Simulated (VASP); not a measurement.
# Si16C17 (a cell with a defect) in VASP: single point with PBE

Aim: the single point of Si16C17 (a cell with a defect) with PBE.

Everything below comes from runs of VASP 6.6.1. Logs are shortened: lines on timing, memory, paths and dates and some standing lists are left out, and cuts for length are marked.

## (1) The cell of the first run

The cell holds a defect, 33 atoms: a = 6.188 Å, b = 6.188 Å, c = 10.129 Å, α = 90.00°, β = 90.00°, γ = 120.00°.

## (2) Single point, PBE

Contents of INCAR:

```
SYSTEM = Si16C17
ALGO = Normal ; EDIFF = 1E-6
ENCUT = 520 ; GGA = PE
GGA_COMPAT = .False. ; ISIF = 2
ISMEAR = -1 ; LASPH = .True.
LCHARG = .True. ; LELF = .True.
LREAL = Auto ; LVHAR = .True.
LWAVE = .False. ; NBANDS = 88
NELM = 120 ; PREC = Accurate
SIGMA = 0.01
```

Contents of KPOINTS:

```
Automatic mesh
0
Gamma
  1 1 1
  0.25 0.25 0.25
```

Contents of POSCAR:

```
Si16C17
1.0
    6.1879230300      0.0000000600      0.0000000000
   -3.0939615600      5.3588985100      0.0000000000
    0.0000000000      0.0000000000     10.1287833600
Si C
16 17
Direct
    0.2975377770      0.1361777949      0.9648735344
    0.1631713417      0.3418250946      0.4392078339
   -0.0329960740      0.0033710289      0.6910330443
   -0.0182999669     -0.0020911012      0.1960406230
    0.3246722422      0.6663863803      0.9389513688
    0.1633312048      0.8390074904      0.4405690043
   -0.0020378775      0.5093003712      0.6899424888
   -0.0088626573      0.5039996551      0.1896509118
    0.8218671409      0.1656431726      0.9444445261
    0.6637917252      0.3400420733      0.4373313006
    0.5175027477      0.0035262786      0.6787392677
    0.4921011065      0.0008981268      0.1934933279
    0.8162010150      0.6606404179      0.9430201694
    0.6653494924      0.8405370902      0.4338037298
    0.4994806936      0.5227350294      0.6733801837
    0.4877390968      0.4998271503      0.1897459874
    0.3927144218      0.2019448539      0.7069259698
    0.1539174224      0.3358432684      0.2533767293
   -0.0019517408      0.0076144379      0.5047004974
   -0.0343300943     -0.0138692677      0.0160740924
    0.3332854470      0.6741155805      0.7499364662
    0.1556760404      0.8374319802      0.2543754673
   -0.0037752058      0.5057251962      0.5035844700
   -0.0094253419      0.5015959895      0.0028641150
    0.8287947677      0.1793885345      0.7557525645
    0.6577921576      0.3376154553      0.2515442289
    0.5015329081      0.0023064385      0.4951166218
    0.4918820964     -0.0048754477      0.0101747659
    0.8212428059      0.6652029226      0.7537220146
    0.6524920319      0.8325337665      0.2530233799
    0.5031560912      0.5146208619      0.4926304397
    0.4797045702      0.4877840038      0.0034555977
    0.2192927409      0.0618054226      0.8002765694
```

Potentials or basis: VASP PAW PBE potentials, release 64 (Si, C).

Launch:

```bash
$ cat potpaw_PBE.64/Si/POTCAR potpaw_PBE.64/C/POTCAR > POTCAR
$ mpirun -np 1 vasp_std > vasp.out
```

OUTCAR:

```text
SYSTEM = Si16C17
   EDIFF = 1E-6
   ENCUT = 520
   GGA = PE
   ISIF = 2
   ISMEAR = -1
   LASPH = .True.
   LREAL = Auto
   NELM = 120
   PREC = Accurate

 ion  position               nearest neighbor table
   1  0.298  0.136  0.965-  33 1.73  20 1.86  28 1.86  32 1.92   4 2.89  12 2.92  13 2.97  16 3.00
                             5 3.01   9 3.05
   2  0.163  0.342  0.439-  18 1.88  23 1.89  31 1.90  19 1.91  15 2.98  16 3.07   6 3.08   4 3.08
                            10 3.08  14 3.09  14 3.10   8 3.10   7 3.10  10 3.10   6 3.11   3 3.13
   3  0.967  0.003  0.691-  33 1.80  25 1.81  19 1.90  29 1.93  17 2.29  11 2.78  15 2.94   7 3.04
                             9 3.05  14 3.07   2 3.13  13 3.15
   4  0.982  0.998  0.196-  20 1.83  30 1.86  22 1.89  18 1.90   1 2.89  14 2.95  12 3.04  16 3.07
                             2 3.08   6 3.08   8 3.09   9 3.09   8 3.10  16 3.12  13 3.14
   5  0.325  0.666  0.939-  28 1.90  24 1.90  32 1.90  21 1.92   1 3.01  13 3.06   7 3.07   9 3.08
                            16 3.09   8 3.11   9 3.11  13 3.13  12 3.14
   6  0.163  0.839  0.441-  22 1.89  27 1.90  23 1.90  19 1.90  12 3.06  11 3.07   2 3.08   4 3.08
                             7 3.08  14 3.09  10 3.09  10 3.10  14 3.10   8 3.11   2 3.11
   7  0.998  0.509  0.690-  23 1.89  25 1.89  21 1.90  29 1.90   3 3.04  11 3.06  15 3.07   5 3.07
                             6 3.08   2 3.10  10 3.12  13 3.13  15 3.13  11 3.14
   8  0.991  0.504  0.190-  18 1.89  24 1.89  26 1.89  22 1.90  10 3.06  13 3.07   9 3.08  16 3.09
                             4 3.09  12 3.09   2 3.10  12 3.10  16 3.10   4 3.10   5 3.11   6 3.11
   9  0.822  0.166  0.944-  20 1.88  28 1.89  24 1.90  25 1.91   1 3.05   3 3.05   8 3.08  12 3.08
                            13 3.08   5 3.08   4 3.09   5 3.11  13 3.11  11 3.15
  10  0.664  0.340  0.437-  26 1.88  31 1.88  27 1.90  23 1.90  15 3.03  11 3.04   8 3.06  12 3.07
                             2 3.08  16 3.09   6 3.09  14 3.09  14 3.10   6 3.10   2 3.10   7 3.12
  11  0.518  0.004  0.679-  17 1.77  25 1.85  27 1.86  21 1.91  33 2.39   3 2.78  15 2.92  14 2.99
                            10 3.04   7 3.06   6 3.07   7 3.14   9 3.15
  12  0.492  0.001  0.193-  28 1.86  30 1.86  26 1.90  22 1.91   1 2.92  14 3.02   4 3.04   6 3.06
                            10 3.07   9 3.08  16 3.09   8 3.09   8 3.10  16 3.10   5 3.14
  13  0.816  0.661  0.943-  24 1.89  20 1.90  32 1.90  29 1.92   1 2.97  16 3.06   5 3.06   8 3.07
                             9 3.08   9 3.11   7 3.13   5 3.13   4 3.14   3 3.15
  14  0.665  0.841  0.434-  30 1.83  31 1.85  27 1.85  19 1.92   4 2.95  15 2.96  11 2.99  12 3.02
                             3 3.07  16 3.07   6 3.09   2 3.09  10 3.09  10 3.10   2 3.10   6 3.10
  15  0.499  0.523  0.673-  17 1.78  31 1.83  21 1.87  29 1.91  11 2.92   3 2.94  14 2.96   2 2.98
                            10 3.03   7 3.07   7 3.13
  16  0.488  0.500  0.190-  26 1.89  32 1.89  30 1.89  18 1.90   1 3.00  13 3.06   2 3.07   4 3.07
                            14 3.07   8 3.09  10 3.09  12 3.09   5 3.09  12 3.10   8 3.10   4 3.12
  17  0.393  0.202  0.707-  33 1.37  11 1.77  15 1.78   3 2.29
  18  0.154  0.336  0.253-   2 1.88   8 1.89  16 1.90   4 1.90
  19  0.998  0.008  0.505-   3 1.90   6 1.90   2 1.91  14 1.92
  20  0.966  0.986  0.016-   4 1.83   1 1.86   9 1.88  13 1.90
  21  0.333  0.674  0.750-  15 1.87   7 1.90  11 1.91   5 1.92
  22  0.156  0.837  0.254-   6 1.89   4 1.89   8 1.90  12 1.91
[... 9 lines left out ...]
  32  0.480  0.488  0.003-  16 1.89  13 1.90   5 1.90   1 1.92
  33  0.219  0.062  0.800-  17 1.37   1 1.73   3 1.80  11 2.39

  LATTYP: Found a hexagonal cell.
 ALAT       =     6.1879230300
 C/A-ratio  =     1.6368631786

  Lattice vectors:

 A1 = (   6.1879230300,   0.0000000600,   0.0000000000)
 A2 = (  -3.0939615600,   5.3588985100,   0.0000000000)
 A3 = (   0.0000000000,   0.0000000000,  10.1287833600)

Analysis of symmetry for initial positions (statically):
=====================================================================
 Subroutine PRICEL returns:
 Original cell was already a primitive cell.

 Routine SETGRP: Setting up the symmetry group for a
 hexagonal supercell.

 Subroutine GETGRP returns: Found  1 space group operations
 (whereof  1 operations were pure point group operations)
 out of a pool of 24 trial point group operations.

The static configuration has the point symmetry C_1 .

Analysis of symmetry for dynamics (positions and initial velocities):
=====================================================================
 Subroutine PRICEL returns:
 Original cell was already a primitive cell.

 Routine SETGRP: Setting up the symmetry group for a
 hexagonal supercell.

 Subroutine GETGRP returns: Found  1 space group operations
 (whereof  1 operations were pure point group operations)
 out of a pool of 24 trial point group operations.

The dynamic configuration has the point symmetry C_1 .

 Subroutine INISYM returns: Found  1 space group operations
 (whereof  1 operations are pure point group operations),
 and found     1 'primitive' translations

----------------------------------------------------------------------------------------

                                     Primitive cell

  volume of cell :     335.8750

  direct lattice vectors                    reciprocal lattice vectors
[... 47 lines left out ...]
                 4           4
                 5           5
                 6           6
[... 25 lines left out ...]
                32          32
                33          33

----------------------------------------------------------------------------------------

 KPOINTS: Automatic mesh

Automatic generation of k-mesh.
 Grid dimensions read from file:
 generate k-points for:    1    1    1

 Generating k-lattice:

  Cartesian coordinates                     Fractional coordinates (reciprocal lattice)
     0.161605112  0.093302757  0.000000000     1.000000000  0.000000000  0.000000000
    -0.000000002  0.186605511  0.000000000     0.000000000  1.000000000  0.000000000
     0.000000000  0.000000000  0.098728541     0.000000000  0.000000000  1.000000000

  Length of vectors
     0.186605511  0.186605511  0.098728541

  Shift w.r.t. Gamma in fractional coordinates (k-lattice)
     0.250000000  0.250000000  0.250000000

 Subroutine IBZKPT returns following result:
 ===========================================

 Found      6 irreducible k-points:

 Following reciprocal coordinates:
            Coordinates               Weight
  0.250000  0.250000  0.250000      2.000000
 -0.250000  0.500000  0.250000      2.000000
  0.500000  0.250000  0.250000      2.000000
 -0.250000 -0.250000  0.250000      2.000000
  0.250000  0.500000  0.250000      2.000000
  0.500000 -0.250000  0.250000      2.000000
   k-points           NKPTS =      6   k-points in BZ     NKDIM =      6   number of bands    NBANDS=     88
   number of dos      NEDOS =    301   number of ions     NIONS =     33
   total plane-waves  NPLWV = 184320
   dimension x,y,z NGX =    48 NGY =   48 NGZ =   80
   dimension x,y,z NGXF=    96 NGYF=   96 NGZF=  160
   ions per type =              16  17
   NGX,Y,Z   is equivalent  to a cutoff of  12.90, 12.90, 13.13 a.u.
   NGXF,Y,Z  is equivalent  to a cutoff of  25.79, 25.79, 26.26 a.u.
 SYSTEM =  Si16C17
   PREC   = accura    normal or accurate (medium, high low for compatibility)
   ISTART =      0    job   : 0-new  1-cont  2-samecut
   ICHARG =      2    charge: 1-file 2-atom 10-const
   ISPIN  =      1    spin polarized calculation?
   LNONCOLLINEAR =      F non collinear calculations
   LSORBIT =      F    spin-orbit coupling
   LASPH  =      T    aspherical Exc in radial PAW
   ENCUT  =  520.0 eV  38.22 Ry    6.18 a.u.  11.51 11.51 18.83*2*pi/ulx,y,z
   NELM   =    120;   NELMIN=  2; NELMDL= -5     # of ELM steps
   EDIFF  = 0.1E-05   stopping-criterion for ELM
   LREAL  =      T    real-space projection
   EDIFFG = 0.1E-04   stopping-criterion for IOM
   NSW    =      0    number of steps for IOM
[... 5 lines left out ...]
   TEBEG  =    0.0;   TEEND  =   0.0 temperature during run
   PSTRESS=    0.0 pullay stress
   NELECT =     132.0000    total number of electrons
   NUPDOWN=      -1.0000    fix difference up-down
   EMIN   =  10.00;   EMAX   =-10.00  energy-range for DOS
   EFERMI =   0.00;   METHOD = LEGACY
   ISMEAR =    -1;   SIGMA  =   0.01  broadening in eV -4-tet -1-fermi 0-gaus
   EFERMI_NEDOS =   21; number of points for ismear=-14 and -15
   IALGO  =     38    algorithm
   IMIX   =      4    mixing-type and parameters
     AMIX     =   0.40;   BMIX     =  1.00
     AMIX_MAG =   1.60;   BMIX_MAG =  1.00
  volume/ion in A,a.u.               =      10.18        68.68
  Fermi-wavevector in a.u.,A,eV,Ry     =   1.199150  2.266065 19.564648  1.437961
  Thomas-Fermi vector in A             =   2.335020
   LORBIT       =      0    0 simple, 1 ext, 2 COOP (PROOUT), +10 PAW based schemes
   GGA     = PE    functional components
   LHFCALC =     F    Hartree Fock is set to
   AEXX    =    0.0000 exact exchange contribution
   IVDW    =     0    specifies the selected vdW correction
   LEPSILON=     F    determine dielectric tensor
   LRPA    =     F    only Hartree local field effects (RPA)
 non-spin polarized calculation
  energy-cutoff  :      520.00
  volume of cell :      335.88
 maximum number of plane-waves:      9024
 NGX is ok and might be reduce to    48

 number of electron     132.0000000 magnetization

 Free energy of the ion-electron system (eV)
  ---------------------------------------------------
  ext. energy  EPLUGINS =         0.00000000
  ---------------------------------------------------
  free energy    TOTEN  =      -248.49884442 eV

  energy without entropy =     -248.49882118  energy(sigma->0) =     -248.49883280

 E-fermi :  10.1006     XC(G=0): -11.4115

 val. band max:       10.0163095557   @ k =   0.5000   0.2500   0.2500
 cond. band min:      10.1794188257   @ k =   0.2500   0.5000   0.2500
 fundamental gap:      0.1631092700
 Fermi energy:        10.1006052052

 k-point     1 :       0.2500    0.2500    0.2500
  band No.  band energies     occupation
      1      -7.2691      2.00000
      2      -6.2775      2.00000
      3      -5.8858      2.00000
      4      -5.5568      2.00000
      5      -5.1796      2.00000
      6      -4.9799      2.00000
[... 475 lines left out ...]
     77      13.5394      0.00000
     78      13.6109      0.00000
 [bands above 78 left out]

------------------------ aborting loop because EDIFF is reached ----------------------------------------

  FORCE on cell =-STRESS in cart. coord.  units (eV):
  Direction    XX          YY          ZZ          XY          YZ          ZX
  --------------------------------------------------------------------------------------
  -------------------------------------------------------------------------------------
  Total       13.6017781      0.5459948     30.0923625     -1.0328587     -4.7495466     -4.7751326
  in kB       64.8826452      2.6044819    143.5453560     -4.9269005    -22.6560930    -22.7781422
  external PRESSURE =      70.3441610 kB  Pullay stress =       0.0000000 kB

 VOLUME and BASIS-vectors are now :
 -----------------------------------------------------------------------------
  energy-cutoff  :      520.00
  volume of cell :      335.88
      direct lattice vectors                 reciprocal lattice vectors
     6.187923030  0.000000060  0.000000000     0.161605112  0.093302757  0.000000000
    -3.093961560  5.358898510  0.000000000    -0.000000002  0.186605511  0.000000000
     0.000000000  0.000000000 10.128783360     0.000000000  0.000000000  0.098728541

 POSITION                                       TOTAL-FORCE (eV/Angst)
 -----------------------------------------------------------------------------------
      1.41981      0.72976      9.77299        -0.185191      0.394987      0.254378
     -0.04790      1.83181      4.44864         0.108630     -0.069416      0.002134
      5.97332      0.01807      6.99932         0.422704     -0.696207      0.172358
      2.98719      5.34769      1.98565        -0.096939      0.088456      0.018857
     -0.05273      3.57110      9.51044        -0.018928     -0.014674      0.062755
     -1.58518      4.49616      4.46243         0.018992     -0.066366      0.038109
[... 25 lines left out ...]
      1.45919      2.61398      0.03500         0.051447     -0.075623      0.021858
      1.16574      0.33121      8.10583         0.019264      0.587202      0.175113
 -----------------------------------------------------------------------------------
    total drift:                               -0.002260     -0.025951     -0.000180

  FREE ENERGIE OF THE ION-ELECTRON SYSTEM (eV)
  ---------------------------------------------------
  free  energy   TOTEN  =      -248.4988444196 eV

  energy  without entropy=     -248.4988211798  energy(sigma->0) =     -248.49883280
```

Wall time 6.2 min (1 thread of Intel Xeon 8481C, shared host); peak memory 0.47 GiB.

What came out:

```yaml
Free_energy: -248.4988 eV
Pressure: 7.0 GPa
Largest_force: 0.833 eV/Å
Band_gap_on_the_k_mesh: 0.16 eV
```

Forces in eV/Å, atoms in the order of the input:
```
Si  -0.185  0.395  0.254
Si   0.109 -0.069  0.002
Si   0.423 -0.696  0.172
Si  -0.097  0.088  0.019
Si  -0.019 -0.015  0.063
Si   0.019 -0.066  0.038
Si  -0.148  0.154 -0.010
Si  -0.056  0.038 -0.007
Si  -0.090  0.058  0.070
Si   0.118 -0.037 -0.015
Si   0.079 -0.434 -0.289
Si  -0.093  0.026  0.019
Si  -0.181 -0.016 -0.189
Si   0.184  0.002 -0.098
Si   0.318 -0.049  0.225
Si  -0.125  0.105 -0.016
C   -0.222  0.453 -0.345
C    0.127 -0.135 -0.004
C   -0.132  0.087 -0.030
C    0.056 -0.060  0.050
C   -0.131  0.101 -0.066
C    0.163 -0.111  0.038
C   -0.096  0.029  0.040
C    0.101 -0.114 -0.007
C   -0.101  0.039  0.089
C    0.162 -0.133  0.006
C    0.039  0.093  0.030
C    0.066 -0.124 -0.033
C   -0.342 -0.002 -0.167
C    0.171 -0.130  0.013
C   -0.188  0.013 -0.048
C    0.051 -0.076  0.022
C    0.019  0.587  0.175
```

Stress tensor (GPa, compression positive):
```
 6.49 -0.49 -2.28
-0.49  0.26 -2.27
-2.28 -2.27 14.35
```

Caveat: the k points lie up to 0.59 Å⁻¹ apart.
